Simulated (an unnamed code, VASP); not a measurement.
Al2Ru in VASP and in the unnamed code

POSCAR

```
Al2Ru
1.0
    0.0000000000      4.0263163755      4.4177033670
    2.3690654965      0.0000000000      4.4177033670
    2.3690654965      4.0263163755      0.0000000000
Al Ru
4 2
Direct
    0.0790116663      0.4209883337      0.0790116663
    0.4209883337      0.0790116663      0.4209883337
    0.1709883337      0.8290116663      0.1709883337
    0.8290116663      0.1709883337      0.8290116663
    0.7500000000      0.7500000000      0.7500000000
    0.5000000000      0.5000000000      0.5000000000
```

File INCAR.step1:

```
  PREC = Accurate
  ENCUT = 520
  ISMEAR = 0
  SIGMA = 0.01
  LREAL = F
  LASPH = T
  NELM = 60
  NBANDS = 29
  GGA = PE
  ALGO = Normal
  EDIFF = 1E-4
  LWAVE = T
  LCHARG = F
```

File INCAR.step2:

```
  PREC = Accurate
  ENCUT = 520
  EDIFF = 1E-6
  ISMEAR = 0
  SIGMA = 0.01
  LREAL = F
  LASPH = T
  NELM = 60
  ALGO = Normal
  ISIF = 2
  LWAVE = F
  LCHARG = F
  METAGGA = R2SCAN
  LMIXTAU = T
  NBANDS = 29
  ISTART = 1
```

Contents of KPOINTS:

```
Automatic mesh
0
Gamma
  10 10 10
```

Input for the unnamed code:

```yaml
crystal:
  lattice:
    - [0.0, 4.0263163755, 4.417703367]
    - [2.3690654965, 0.0, 4.417703367]
    - [2.3690654965, 4.0263163755, 0.0]
  atoms:
    - { symbol: Al, position: [0.0790116663, 0.4209883337, 0.0790116663] }
    - { symbol: Al, position: [0.4209883337, 0.0790116663, 0.4209883337] }
    - { symbol: Al, position: [0.1709883337, 0.8290116663, 0.1709883337] }
    - { symbol: Al, position: [0.8290116663, 0.1709883337, 0.8290116663] }
    - { symbol: Ru, position: [0.75, 0.75, 0.75] }
    - { symbol: Ru, position: [0.5, 0.5, 0.5] }
basis:
  ecutwfc: 500
kpoints:
  mp_grid: { grid: [10, 10, 10] }
  band_path:
    path:
      - [[0.0, 0.0, 0.0], [0.5, 0.0, 0.5], [1.0, 0.5, 0.5], [0.5, 0.5, 0.0], [0.0, 0.0, 0.0], [0.0, 0.40844764, 0.40844764]]
      - [[1.0, 0.59155236, 0.59155236], [1.0, 0.5, 0.5]]
      - [[0.5, 0.0, 0.5], [0.5, 0.23534314, 0.73534314]]
      - [[0.5, 0.76465686, 0.26465686], [0.5, 0.5, 0.0]]
    npoints: 14
hamiltonian:
  xc: r2scan
scf:
  occupations: { method: gaussian, width: 0.01 }
  n_extra_bands: 15
output:
  forces: true
  stress: true
  eigenvalues: true
  populations: true
  dos: { projected: true, de: 0.02, nscf_kmesh: { grid: [15, 15, 15] } }
  bader: true
  write_density: true
  write_potential: true
  elf: true
  volumetric_format: npy
```

Alike in both runs: task single point; functional r2SCAN; k mesh 10 × 10 × 10; occupations gaussian, width 0.01 eV; no spin polarisation.

```csv
,VASP,unnamed code
version,VASP 6.6.1,unnamed code
potentials or method,"VASP PAW PBE potentials, release 64 (Al, Ru_pv), cutoff 520 eV","scalar-relativistic, plane waves, PAW"
valence electrons in the cell,40,44
```

|  | VASP | unnamed code | unnamed code less VASP |
| --- | --- | --- | --- |
| gap on the k mesh at the Fermi level (eV) | 0.18 | 0.17 | -0.006 |
| least direct gap on the mesh (eV) | 1.33 | 1.33 | +0.003 |
| pressure (GPa) | -3.9 | -3.8 | +0.12 |
| traceless stress, the component that is largest in VASP (GPa) | -0.16 | -0.17 | -0.007 |
| rms of the force components (eV/Å) | 0.009 | 0.012 | +0.0030 |

VASP's potentials were made for PBE, not for r2SCAN. Atom by atom the forces differ by 0.003 eV/Å (rms over components). VASP's potentials hold 40 valence electrons a cell and the unnamed code's 44, so a difference there can come from the potentials and not from the codes.

Cost of the runs:

|  | VASP | unnamed code |
| --- | --- | --- |
| wall time | not given | 258 s |
| run on | 1 core | 1 thread |
| processor | Intel Xeon 6975P-C (Granite Rapids) | Intel Xeon at 2.7 GHz |
| launch command | `mpirun -np 1 vasp_std > vasp.out` | `dft run input.yaml --threads 1 --pin off --max-ram 2560MiB --backend cpu --events-out ev --progress --plain --runs-dir out` |

Each run was timed once on a shared host, so it is rough. A time includes anything else that the run computed. The unnamed code was a development build.
